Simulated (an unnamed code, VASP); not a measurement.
# One calculation of Si, two programs

File INCAR:

```
  ALGO = Normal
  EDIFF = 1E-7
  ENCUT = 520
  ISIF = 2
  ISMEAR = 0
  LASPH = True
  LCHARG = False
  LREAL = False
  LWAVE = False
  NBANDS = 16
  NELM = 80
  PREC = Accurate
  SIGMA = 0.03
```

The input KPOINTS:

```
k-points
0
Gamma
  12 12 6
```

POSCAR

```
Si
1.0
    3.8537843876      0.0000000000      0.0000000000
   -1.9268921938      3.3374751803      0.0000000000
    0.0000000000      0.0000000000      6.1198096075
Si
4
Direct
    0.3333333333      0.6666666667      0.0487246481
    0.6666666667      0.3333333333      0.5487246481
    0.3333333333      0.6666666667      0.4512753519
    0.6666666667      0.3333333333      0.9512753519
```

Input for the unnamed code:

```yaml
crystal:
  lattice:
    - [3.8537843876, 0.0, 0.0]
    - [-1.9268921938, 3.3374751803, 0.0]
    - [0.0, 0.0, 6.1198096075]
  atoms:
    - { symbol: Si, position: [0.3333333333, 0.6666666667, 0.0487246481] }
    - { symbol: Si, position: [0.6666666667, 0.3333333333, 0.5487246481] }
    - { symbol: Si, position: [0.3333333333, 0.6666666667, 0.4512753519] }
    - { symbol: Si, position: [0.6666666667, 0.3333333333, 0.9512753519] }
basis:
  ecutwfc: 420
kpoints:
  mp_grid: { grid: [12, 12, 6] }
hamiltonian:
  xc: lda
  pseudopotentials: { kind: paw, paw: { folder: soft_1 } }
scf:
  occupations: { method: gaussian, width: 0.03 }
output:
  forces: true
  stress: true
  eigenvalues: true
```

Alike in both runs: task single point; functional LDA; k mesh 12 × 12 × 6; occupations gaussian, width 0.03 eV; no spin polarisation.

|  | VASP | unnamed code |
| --- | --- | --- |
| version | VASP 6.6.1 | unnamed code |
| potentials or method | VASP PAW LDA potentials, release 64 (Si), cutoff 520 eV | scalar-relativistic, plane waves, PAW |
| valence electrons in the cell | 16 | 16 |

```tsv
	VASP	unnamed code	unnamed code less VASP
gap on the k mesh at the Fermi level (eV)	none	none	-
pressure (GPa)	0.2	0.1	-0.05
traceless stress, the component that is largest in VASP (GPa)	-1.38	-1.39	-0.008
rms of the force components (eV/Å)	0.807	0.807	+0.0004
```

LDA's correlation is that of Perdew and Zunger in VASP and of Perdew and Wang (1992) in the unnamed code. Atom by atom the forces differ by 0.000 eV/Å (rms over components). A gap of «none» marks a metal or a gap that the smearing closes.

Cost of the runs:

- unnamed code: 4 s of wall time on 2 threads of an Arm Neoverse N1, started by `dft run input.yaml --threads 2 --pin off --max-ram 4096MiB --backend cpu --events-out ev --progress --plain --runs-dir out`.

Each run was timed once on a host shared with other jobs, which can slow it. A run may also have computed things that aren't shown. The unnamed code was a development build. These times show the scale of the cost.
